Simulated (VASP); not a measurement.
Set up this calculation in VASP 6.6.1, as the native input.

```yaml
Task: relaxation of cell and atoms
Functional: PBE
Potentials_or_basis: VASP PAW PBE potentials, release 64 (Nd_3, Al, Se), 4f in core
Cutoff: 500 eV
k_mesh: 12 × 12 × 6
Occupations: gaussian, width 0.1 eV
Spin: no spin polarisation
Dipole_correction: no
Further_INCAR_settings: ALGO = Normal; EDIFF = 1e-07; IBRION = 2; EDIFFG = -0.01; NSW = 100; ISIF = 3
```

The structure of Nd2AlSe3 lies in POSCAR:

```
Nd2AlSe3
1.0
    5.2412248949      0.0000000000      0.0000000000
   -2.6206124475      4.5390339060      0.0000000000
    0.0000000000      0.0000000000      6.0192417988
Nd Al Se
2 1 3
Direct
    0.3333333333      0.6666666667      0.2933027410
    0.6666666667      0.3333333333      0.7066972590
    0.0000000000      0.0000000000      0.0000000000
    0.3333333333      0.6666666667      0.7917442038
    0.6666666667      0.3333333333      0.2082557962
    0.0000000000      0.0000000000      0.5000000000
```

The cell was generated, and may not be a known phase.

The input as run:

INCAR

```
SYSTEM = Nd2AlSe3
PREC = Accurate
ENCUT = 500
EDIFF = 1E-7
ISMEAR = 0
SIGMA = 0.1
LREAL = .FALSE.
LASPH = .TRUE.
NELM = 200
ALGO = Normal
ISIF = 3
LWAVE = .FALSE.
LCHARG = .FALSE.
GGA = PE
IBRION = 2
NSW = 100
EDIFFG = -0.01
GGA_COMPAT = .FALSE.
NELMIN = 4
LMAXMIX = 6
```

KPOINTS

```
regular mesh
0
G
  12 12 6
  0 0 0
```

Potentials or basis: VASP PAW PBE potentials, release 64 (Nd_3, Al, Se), 4f in core.

Command:

```bash
$ cat potpaw_PBE.64/Nd_3/POTCAR potpaw_PBE.64/Al/POTCAR potpaw_PBE.64/Se/POTCAR > POTCAR
$ mpirun -np 1 vasp_std > vasp.out
```

It gave:

```json
{"Relaxed volume": "23.94 Å³/atom", "Relaxed cell": "a = 5.269 Å, b = 5.269 Å, c = 5.974 Å, α = 90.00°, β = 90.00°, γ = 120.00°", "Space group after relaxing (to 0.1 Å)": "P-3m1 (No. 164)", "Energy gained by relaxing": "0.7 meV/atom", "Ionic steps": "9", "Pressure after relaxing": "0.0 GPa", "Largest force after relaxing": "0.004 eV/Å", "Band gap on the k mesh": "zero (an odd number of electrons rules out a gap without spin polarisation)"}
```

Caveat: spin-orbit coupling is left out, which moves the levels of the heavy elements; the 4f electrons are frozen in the core, so they carry no moment and show no levels; the run has no spin polarisation.

It took 17 min on 1 thread of Intel(R) Xeon(R) 6975P-C (Granite Rapids), on a shared host, peak memory 0.52 GiB.
